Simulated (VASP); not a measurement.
Here is a VASP 6.6.1 calculation.

INCAR

```
SYSTEM = ZnS
  ALGO = Normal
  EDIFF = 1E-8
  ENCUT = 400
  GGA = CA
  GGA_COMPAT = .FALSE.
  ISIF = 2
  ISMEAR = 0
  LASPH = .TRUE.
  LCHARG = .FALSE.
  LEPSILON = .TRUE.
  LREAL = .FALSE.
  LWAVE = .FALSE.
  NELM = 120
  PREC = Accurate
  SIGMA = 0.01
```

The input KPOINTS:

```
k-points
0
G
  6 6 4
  0 0 0
```

File POSCAR:

```
ZnS
1.0
    3.8110000000      0.0000000000      0.0000000000
   -1.9055000000      3.3004230000      0.0000000000
    0.0000000000      0.0000000000      6.2340000000
Zn S
2 2
Direct
    0.3333333333      0.6666666667      0.0000000000
    0.6666666667      0.3333333333      0.5000000000
    0.3333333333      0.6666666667      0.3850000000
    0.6666666667      0.3333333333      0.8850000000
```

Potentials or basis: VASP PAW LDA potentials, release 64 (Zn, S).

Launch:

```bash
$ cat potpaw_LDA.64/Zn/POTCAR potpaw_LDA.64/S/POTCAR > POTCAR
$ mpirun -np 1 vasp_std > vasp.out
```

Problem. Estimate the electronic dielectric tensor (diagonal).

Solution. 6.42, 6.42, 6.28.

Problem. Predict the Born charges (mean of the diagonal).

Solution. Zn +2.00; S -2.00 e.

Problem. What does it give for the band gap on the k mesh?

Solution. 2.02 eV.

Electronic dielectric tensor:
```
6.42 0.00 0.00
0.00 6.42 0.00
0.00 0.00 6.28
```

Timing: the VASP run behind this (4 atoms in its input) took 6.3 min on one MPI rank of AMD EPYC 7R43 (Zen 3). The host was shared with other jobs, which can slow a run.
